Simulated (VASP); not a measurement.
# Cr (Im-3m) in VASP: a series of runs, part 2 of 2

VASP 6.6.1. The steps go on from the part before.

### 6 Single point, BLYP (volume scaled by 0.92)

INCAR reads:

```
SYSTEM = Cr
PREC     = Accurate       ! precision mode
ENCUT    = 520            ! plane-wave cutoff, eV
EDIFF    = 1E-6           ! SCF threshold, eV
ISMEAR   = -1             ! smearing method
SIGMA    = 0.1            ! smearing width, eV
LREAL    = .FALSE.        ! projectors in reciprocal space
LASPH    = .TRUE.         ! aspherical terms in the spheres
NELM     = 60             ! most SCF steps
ALGO     = Normal         ! electronic algorithm
ISIF     = 2              ! what is computed and relaxed
LWAVE    = .FALSE.        ! write WAVECAR
LCHARG   = .TRUE.         ! write CHGCAR
GGA      = B5             ! functional
ALDAX    = 1.0          
AGGAX    = 1.0          
AGGAC    = 1.0          
ALDAC    = 0.0          
LELF     = .TRUE.         ! ELF
LVHAR    = .TRUE.       
NBANDS   = 12             ! bands
```

KPOINTS reads:

```
regular mesh
0
G
  25 25 25
  0 0 0
```

POSCAR reads:

```
Cr
1.0
   -1.4001960492      1.4001960492      1.4001960492
    1.4001960492     -1.4001960492      1.4001960492
    1.4001960492      1.4001960492     -1.4001960492
Cr
1
Direct
    0.0000000000      0.0000000000      0.0000000000
```

Potentials or basis: VASP PAW PBE potentials, release 64 (Cr_pv).

Command:

```console
$ cat potpaw_PBE.64/Cr_pv/POTCAR > POTCAR
$ mpirun -np 1 vasp_std > vasp.out
```

OUTCAR:

```text
SYSTEM = Cr
   PREC = Accurate
   ENCUT = 520
   EDIFF = 1E-6
   ISMEAR = -1
   LREAL = .FALSE.
   LASPH = .TRUE.
   NELM = 60
   ISIF = 2
   GGA = B5

 ion  position               nearest neighbor table
   1  0.000  0.000  0.000-

  LATTYP: Found a body centered cubic cell.
 ALAT       =     2.8003920984

  Lattice vectors:

 A1 = (  -1.4001960492,   1.4001960492,   1.4001960492)
 A2 = (   1.4001960492,  -1.4001960492,   1.4001960492)
 A3 = (   1.4001960492,   1.4001960492,  -1.4001960492)

Analysis of symmetry for initial positions (statically):
=====================================================================
 Subroutine PRICEL returns:
 Original cell was already a primitive cell.

 Routine SETGRP: Setting up the symmetry group for a
 body centered cubic supercell.

 Subroutine GETGRP returns: Found 48 space group operations
 (whereof 48 operations were pure point group operations)
 out of a pool of 48 trial point group operations.

The static configuration has the point symmetry O_h .

Analysis of symmetry for dynamics (positions and initial velocities):
=====================================================================
 Subroutine PRICEL returns:
 Original cell was already a primitive cell.

 Routine SETGRP: Setting up the symmetry group for a
 body centered cubic supercell.

 Subroutine GETGRP returns: Found 48 space group operations
 (whereof 48 operations were pure point group operations)
 out of a pool of 48 trial point group operations.

The dynamic configuration has the point symmetry O_h .

 Subroutine INISYM returns: Found 48 space group operations
 (whereof 48 operations are pure point group operations),
 and found     1 'primitive' translations

----------------------------------------------------------------------------------------

                                     Primitive cell

  volume of cell :      10.9806

  direct lattice vectors                    reciprocal lattice vectors
    -1.400196049  1.400196049  1.400196049     0.000000000  0.357092852  0.357092852
     1.400196049 -1.400196049  1.400196049     0.357092852  0.000000000  0.357092852
     1.400196049  1.400196049 -1.400196049     0.357092852  0.357092852  0.000000000

  length of vectors
     2.425210698  2.425210698  2.425210698     0.505005554  0.505005554  0.505005554

  position of ions in fractional coordinates (direct lattice)
     0.000000000  0.000000000  0.000000000

  ion indices of the primitive-cell ions
   primitive index   ion index
                 1           1

----------------------------------------------------------------------------------------

 KPOINTS: regular mesh

Automatic generation of k-mesh.
 Grid dimensions read from file:
 generate k-points for:   25   25   25

 Generating k-lattice:

  Cartesian coordinates                     Fractional coordinates (reciprocal lattice)
     0.000000000  0.014283714  0.014283714     0.040000000  0.000000000  0.000000000
     0.014283714  0.000000000  0.014283714     0.000000000  0.040000000  0.000000000
     0.014283714  0.014283714  0.000000000     0.000000000  0.000000000  0.040000000

  Length of vectors
     0.020200222  0.020200222  0.020200222

  Shift w.r.t. Gamma in fractional coordinates (k-lattice)
     0.000000000  0.000000000  0.000000000

 Subroutine IBZKPT returns following result:
 ===========================================

 Found    455 irreducible k-points:

 Following reciprocal coordinates:
            Coordinates               Weight
  0.000000  0.000000  0.000000      1.000000
  0.040000  0.000000  0.000000     12.000000
  0.080000  0.000000  0.000000     12.000000
  0.120000  0.000000  0.000000     12.000000
  0.160000  0.000000  0.000000     12.000000
  0.200000  0.000000  0.000000     12.000000
[... 16 lines left out ...]
  0.400000  0.040000  0.000000     48.000000
  0.440000  0.040000  0.000000     48.000000
 [... further k-points ...]
   k-points           NKPTS =    455   k-points in BZ     NKDIM =    455   number of bands    NBANDS=     12
   number of dos      NEDOS =    301   number of ions     NIONS =      1
   total plane-waves  NPLWV =   5832
   dimension x,y,z NGX =    18 NGY =   18 NGZ =   18
   dimension x,y,z NGXF=    36 NGYF=   36 NGZF=   36
   ions per type =               1
   NGX,Y,Z   is equivalent  to a cutoff of  12.34, 12.34, 12.34 a.u.
   NGXF,Y,Z  is equivalent  to a cutoff of  24.68, 24.68, 24.68 a.u.
 SYSTEM =  Cr
   PREC   = accura    normal or accurate (medium, high low for compatibility)
   ISTART =      0    job   : 0-new  1-cont  2-samecut
   ICHARG =      2    charge: 1-file 2-atom 10-const
   ISPIN  =      1    spin polarized calculation?
   LNONCOLLINEAR =      F non collinear calculations
   LSORBIT =      F    spin-orbit coupling
   LASPH  =      T    aspherical Exc in radial PAW
   ENCUT  =  520.0 eV  38.22 Ry    6.18 a.u.   4.51  4.51  4.51*2*pi/ulx,y,z
   NELM   =     60;   NELMIN=  2; NELMDL= -5     # of ELM steps
   EDIFF  = 0.1E-05   stopping-criterion for ELM
   LREAL  =      F    real-space projection
   EDIFFG = 0.1E-04   stopping-criterion for IOM
   NSW    =      0    number of steps for IOM
   IBRION =     -1    ionic relax: 0-MD 1-quasi-New 2-CG
   NFREE  =      0    steps in history (QN), initial steepest desc. (CG)
   ISIF   =      2    stress and relaxation
   ISYM   =      2    0-nonsym 1-usesym 2-fastsym
   POTIM  = 0.5000    time-step for ionic-motion
   TEBEG  =    0.0;   TEEND  =   0.0 temperature during run
   PSTRESS=    0.0 pullay stress
   NELECT =      12.0000    total number of electrons
   NUPDOWN=      -1.0000    fix difference up-down
   EMIN   =  10.00;   EMAX   =-10.00  energy-range for DOS
   EFERMI =   0.00;   METHOD = LEGACY
   ISMEAR =    -1;   SIGMA  =   0.10  broadening in eV -4-tet -1-fermi 0-gaus
   EFERMI_NEDOS =   21; number of points for ismear=-14 and -15
   IALGO  =     38    algorithm
   IMIX   =      4    mixing-type and parameters
     AMIX     =   0.40;   BMIX     =  1.00
     AMIX_MAG =   1.60;   BMIX_MAG =  1.00
  volume/ion in A,a.u.               =      10.98        74.10
  Fermi-wavevector in a.u.,A,eV,Ry     =   1.686267  3.186583 38.688128  2.843497
  Thomas-Fermi vector in A             =   2.768963
   LORBIT       =      0    0 simple, 1 ext, 2 COOP (PROOUT), +10 PAW based schemes
   GGA     = B5    functional components
   LHFCALC =     F    Hartree Fock is set to
   AEXX    =    0.0000 exact exchange contribution
   IVDW    =     0    specifies the selected vdW correction
   LEPSILON=     F    determine dielectric tensor
   LRPA    =     F    only Hartree local field effects (RPA)
 non-spin polarized calculation
  energy-cutoff  :      520.00
  volume of cell :       10.98
 maximum number of plane-waves:       321
 NGX is ok and might be reduce to    18
   NGX =  9   NGY =  9   NGZ =  9

 number of electron      12.0000013 magnetization

 Free energy of the ion-electron system (eV)
  ---------------------------------------------------
  ext. energy  EPLUGINS =         0.00000000
  ---------------------------------------------------
  free energy    TOTEN  =        -8.26637106 eV

  energy without entropy =       -8.24130145  energy(sigma->0) =       -8.25383625

 E-fermi :  12.2034     XC(G=0): -13.3896

 val. band max:       12.2008798138   @ k =  -0.2800   0.3600   0.1600
 cond. band min:      12.2044490415   @ k =   0.1600   0.0400   0.0000
 fundamental gap:      0.0035692278
 Fermi energy:        12.2033574209

 k-point     1 :       0.0000    0.0000    0.0000
  band No.  band energies     occupation
      1     -30.3176      2.00000
      2     -30.3176      2.00000
      3     -30.3176      2.00000
      4       4.3825      2.00000
      5      11.1658      1.99994
      6      11.1658      1.99994
      7      11.1658      1.99994
      8      13.4137      0.00001
      9      13.4137      0.00001
     10      19.0318      0.00000
     11      35.1151      0.00000
     12      35.1151      0.00000

 k-point     2 :       0.0400    0.0000    0.0000
  band No.  band energies     occupation
      1     -30.3356      2.00000
      2     -30.3231      2.00000
      3     -30.3178      2.00000
      4       4.4567      2.00000
      5      11.1365      1.99995
      6      11.1620      1.99994
      7      11.2170      1.99990
      8      13.3793      0.00002
      9      13.4156      0.00001
     10      19.0317      0.00000
     11      34.9698      0.00000
     12      35.1047      0.00000
[... 316 lines left out ...]
 k-point    24 :       0.4400    0.0400    0.0000
  band No.  band energies     occupation
      1     -31.3814      2.00000
      2     -30.6561      2.00000
      3     -30.3328      2.00000
      4       7.6264      2.00000
      5       9.5613      2.00000
      6      13.0655      0.00036
      7      13.4143      0.00001
      8      13.9917      0.00000
      9      15.3102      0.00000
     10      19.0318      0.00000
     11      23.1268      0.00000
     12      29.9427      0.00000

 [... further k-points ...]
[... 5 lines left out ...]
  --------------------------------------------------------------------------------------
  -------------------------------------------------------------------------------------
  Total        1.5955465      1.5955465      1.5955465      0.0000000     -0.0000000     -0.0000000
  in kB      232.8056430    232.8056430    232.8056430      0.0000000     -0.0000000     -0.0000000
  external PRESSURE =     232.8056430 kB  Pullay stress =       0.0000000 kB

 VOLUME and BASIS-vectors are now :
 -----------------------------------------------------------------------------
  energy-cutoff  :      520.00
  volume of cell :       10.98
      direct lattice vectors                 reciprocal lattice vectors
    -1.400196049  1.400196049  1.400196049     0.000000000  0.357092852  0.357092852
     1.400196049 -1.400196049  1.400196049     0.357092852  0.000000000  0.357092852
     1.400196049  1.400196049 -1.400196049     0.357092852  0.357092852  0.000000000

 POSITION                                       TOTAL-FORCE (eV/Angst)
 -----------------------------------------------------------------------------------
      0.00000      0.00000      0.00000         0.000000      0.000000      0.000000
 -----------------------------------------------------------------------------------
    total drift:                                0.000000      0.000000      0.000000

  FREE ENERGIE OF THE ION-ELECTRON SYSTEM (eV)
  ---------------------------------------------------
  free  energy   TOTEN  =        -8.2663710560 eV

  energy  without entropy=       -8.2413014485  energy(sigma->0) =       -8.25383625
```

Wall time 20 s (1 thread of Intel Xeon 6975P-C (Granite Rapids), shared host); peak memory 0.17 GiB.

What came out:

```
Free energy            : -8.2664 eV
Pressure               : 23.3 GPa
Band gap on the k mesh : zero (band 6 reaches 14.72 eV, above the bottom of band 7 at 11.17 eV)
```

Caveat: the PAW data sets were made with another functional, which shifts forces and pressure a little; the run has no spin polarisation. Spin polarisation is off, so any magnetic state and its effect on volume and gap are missing.

### 7 Summary

| task | cell | k mesh | cutoff (eV) | gap on the mesh (eV) | pressure (GPa) |
| --- | --- | --- | --- | --- | --- |
| single point | a = 2.494 Å, angles 109.5°, 1 atom | 15 × 15 × 15 | 520 | none | -0.2 |
| relaxation of cell and atoms | relaxed from a = 2.498 Å, angles 109.5°, 1 atom | 15 × 15 × 15 | 600 | none | 0.0 |
| single point | a = 2.390 Å, angles 109.5°, 1 atom | 25 × 25 × 25 | 520 | none | 39.5 |
| single point | a = 2.425 Å, angles 109.5°, 1 atom | 25 × 25 × 25 | 520 | none | 23.3 |

Alike in all rows: level BLYP; potentials or basis VASP PAW PBE potentials, release 64 (Cr_pv); no spin polarisation; smearing fermi-dirac 0.1 eV.

Caveats: the PAW data sets were made with another functional, which shifts forces and pressure a little; the run has no spin polarisation.

Total energies depend on the potentials used, so only differences within one code and one set of settings carry meaning.
